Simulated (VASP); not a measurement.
A run of VASP 6.6.1 is set up as follows.

File INCAR:

```
  ALGO = Normal
  EDIFF = 1E-6
  ENCUT = 500
  GGA = PE
  GGA_COMPAT = F
  ISIF = 2
  ISMEAR = 0
  LASPH = T
  LCHARG = T
  LELF = T
  LREAL = F
  LVHAR = T
  LWAVE = F
  NBANDS = 16
  NELM = 120
  PREC = Accurate
  SIGMA = 0.01
```

File KPOINTS:

```
k-points
0
Gamma
  8 8 8
```

File POSCAR:

```
InP
1.0
    0.0000000000      2.9537876370      2.9537876370
    2.9537876370      0.0000000000      2.9537876370
    2.9537876370      2.9537876370      0.0000000000
In P
1 1
Direct
    0.0000000000      0.0000000000      0.0000000000
    0.2500000000      0.2500000000      0.2500000000
```

Potentials or basis: VASP PAW PBE potentials, release 64 (In_d, P).

Run with:

```sh
$ cat potpaw_PBE.64/In_d/POTCAR potpaw_PBE.64/P/POTCAR > POTCAR
$ mpirun -np 1 vasp_std > vasp.out
```

**Question.** Estimate the pressure.

**Answer.** 1.6 GPa.

**Question.** Estimate the band gap on the k mesh.

**Answer.** 0.58 eV, direct.

Caveat: spin-orbit coupling is left out, which moves the levels of the heavy elements. As with any semilocal functional, this PBE gap is likely too small.

The PBE single point behind this (2 atoms in its input) took 40 s on one MPI rank of Intel Xeon 8259CL. The host was shared with other jobs, which can slow a run.
